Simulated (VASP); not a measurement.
Here is a VASP 6.6.1 calculation.

File INCAR:

```
SYSTEM = Ti
PREC = Accurate ; ENCUT = 600
EDIFF = 1E-6 ; ISMEAR = 0
SIGMA = 0.1 ; LREAL = .FALSE.
LASPH = .TRUE. ; NELM = 60
ALGO = Fast ; ISIF = 3
LWAVE = .FALSE. ; LCHARG = .FALSE.
GGA = PE ; IBRION = 2
NSW = 90 ; EDIFFG = -0.04
```

Contents of KPOINTS:

```
Automatic mesh
0
G
  6 6 8
  0 0 0
```

Contents of POSCAR:

```
Ti
1.0
    2.9034287051      0.0000000000      0.0000000000
   -1.4517143526      2.5144430167      0.0000000000
    0.0000000000      0.0000000000      2.4260492026
Ti
1
Direct
    0.0000000000      0.0000000000      0.0000000000
```

Potentials or basis: VASP PAW PBE potentials, release 64 (Ti_sv).

The run is started by

```console
$ cat potpaw_PBE.64/Ti_sv/POTCAR > POTCAR
$ mpirun -np 1 vasp_std > vasp.out
```

Q: What does it give for the relaxed volume?

A: 17.60 Å³/atom.

Q: What does it give for the relaxed cell?

A: a = 2.736 Å, b = 2.736 Å, c = 2.715 Å, α = 90.00°, β = 90.00°, γ = 120.00°.

Q: What does it give for the space group after relaxing (to 0.1 Å)?

A: P6/mmm (No. 191).

Stress tensor (GPa, compression positive):
```
0.15 0.00 0.00
0.00 0.15 0.00
0.00 0.00 0.03
```

Caveat: the k points lie up to 0.44 Å⁻¹ apart in the final cell.

Time and hardware: the PBE cell relaxation behind this took 86 s of wall time on one MPI rank of AMD EPYC 9R45 (Zen 5). The host was shared with other jobs.
